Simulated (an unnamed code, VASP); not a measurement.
# BP: VASP beside the unnamed code

```
B P
1.0
     3.31174    0.00000    0.00000
    -1.65587    2.86806    0.00000
     0.00000    0.00000   21.32000
B P
1 1
Direct
  0.33333 0.66667 0.64641
  0.00000 0.00000 0.64544
```

Alike in both runs: task single point; functional PBE; dispersion D3(BJ); k mesh 12 × 12 × 1; occupations gaussian, width 0.04 eV; no spin polarisation.

```csv
,VASP,unnamed code
version,VASP 6.6.1,unnamed code
potentials or method,"VASP PAW PBE potentials, release 64 (B, P), cutoff 420 eV","scalar-relativistic, plane waves, PAW"
valence electrons in the cell,8,8
```

The unnamed code gave:

```
gap on the k mesh at the Fermi level (eV) : 0.98
least direct gap on the mesh (eV)         : 0.98
rms of the force components (eV/Å)        : 0.036
```

Q: Estimate VASP's values.

A: gap on the k mesh at the Fermi level (eV): 0.99; least direct gap on the mesh (eV): 0.99; rms of the force components (eV/Å): 0.036.

Atom by atom the forces differ by 0.000 eV/Å (rms over components).

Time and hardware:

- unnamed code: 3.8 s of wall time on 2 threads of an Intel Xeon Platinum 8488C (Sapphire Rapids), started by `dft run input.yaml --threads 2 --pin off --max-ram 5120MiB --backend cpu --events-out ev --progress --plain --runs-dir out`.

Each time is that of a single run on a shared host, so it is rough. A run may also have computed things that aren't shown. The unnamed code was a development build. These times show the scale of the cost.
